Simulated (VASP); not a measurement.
## Te2Mo: single point with PBEsol

The system is Te2Mo.

```
Te Mo
1.0
     6.32086    0.00000   -0.06354
     0.00000    3.45049    0.00000
    -0.69555    0.00000   13.65802
Te Mo
8 4
Direct
  0.41455 0.00000 0.89636
  0.58553 0.50000 0.10363
  0.90625 0.50000 0.84942
  0.09382 0.00000 0.15057
  0.44147 0.50000 0.65012
  0.55846 0.00000 0.34988
  0.94343 0.00000 0.60392
  0.05650 0.50000 0.39608
  0.81865 0.00000 0.99234
  0.18142 0.50000 0.00766
  0.67985 0.50000 0.49335
  0.32008 0.00000 0.50665
```

```
Program                : VASP 6.6.1
Task                   : single point
Functional             : PBEsol
Potentials or basis    : VASP PAW PBE potentials, release 64 (Te, Mo_sv)
Cutoff                 : 520 eV
k mesh                 : 6 × 10 × 4
Occupations            : gaussian, width 0.1 eV
Spin                   : no spin polarisation
Dipole correction      : no
Further INCAR settings : ALGO = Fast; EDIFF = 1e-06; NBANDS = 64
```

```json
{"Pressure": "0.1 GPa", "Largest force": "0.029 eV/Å", "Band gap on the k mesh": "zero (bands 52 and 53 overlap by 0.28 eV)"}
```

Forces in eV/Å, atoms in the order of the input:
```
Te  -0.002  0.000 -0.018
Te   0.002  0.000  0.018
Te   0.003  0.000 -0.029
Te  -0.003  0.000  0.029
Te   0.002  0.000  0.029
Te  -0.002  0.000 -0.029
Te  -0.001  0.000  0.018
Te   0.001  0.000 -0.018
Mo  -0.010  0.000  0.006
Mo   0.010  0.000 -0.006
Mo   0.011  0.000  0.008
Mo  -0.011  0.000 -0.009
```

Levels at points of the mesh, in eV from the Fermi level:
| k point | band 48 | band 49 | band 50 | band 51 | band 52 | band 53 | band 54 | band 55 | band 56 | band 57 |
| --- | --- | --- | --- | --- | --- | --- | --- | --- | --- | --- |
| (0.00, 0.00, 0.00) | -0.53 | -0.50 | -0.16 | 0.10 | 0.15 | 0.41 | 0.69 | 0.89 | 0.98 | 1.01 |
| (0.50, 0.00, 0.00) | -0.94 | -0.93 | -0.93 | -0.62 | -0.54 | -0.13 | -0.09 | 0.89 | 0.90 | 1.42 |
| (0.00, 0.50, 0.00) | -1.83 | -1.66 | -1.66 | -1.49 | -1.49 | 0.97 | 0.97 | 1.12 | 1.12 | 1.20 |
| (0.50, 0.50, 0.00) | -1.92 | -1.13 | -1.13 | -1.04 | -1.04 | 0.96 | 0.96 | 1.04 | 1.04 | 1.73 |
| (0.00, 0.00, 0.50) | -0.69 | -0.06 | -0.04 | -0.03 | 0.02 | 0.43 | 0.53 | 0.91 | 0.96 | 1.45 |
| (0.50, 0.00, 0.50) | -0.94 | -0.93 | -0.93 | -0.64 | -0.41 | -0.07 | -0.04 | 0.85 | 0.93 | 1.30 |
| (0.00, 0.50, 0.50) | -1.81 | -1.65 | -1.65 | -1.58 | -1.58 | 0.95 | 0.95 | 1.12 | 1.12 | 1.23 |
| (0.50, 0.50, 0.50) | -1.91 | -1.12 | -1.12 | -1.04 | -1.04 | 0.98 | 0.98 | 1.00 | 1.00 | 1.62 |

Run time: 8.7 min on 4 MPI ranks on Oxide Virtual Turin-like Processor, on a shared host, peak memory 1.2 GiB a rank.

Caveat: the PAW data sets were made with another functional, which shifts forces and pressure a little; spin-orbit coupling is left out, which moves the levels of the heavy elements.
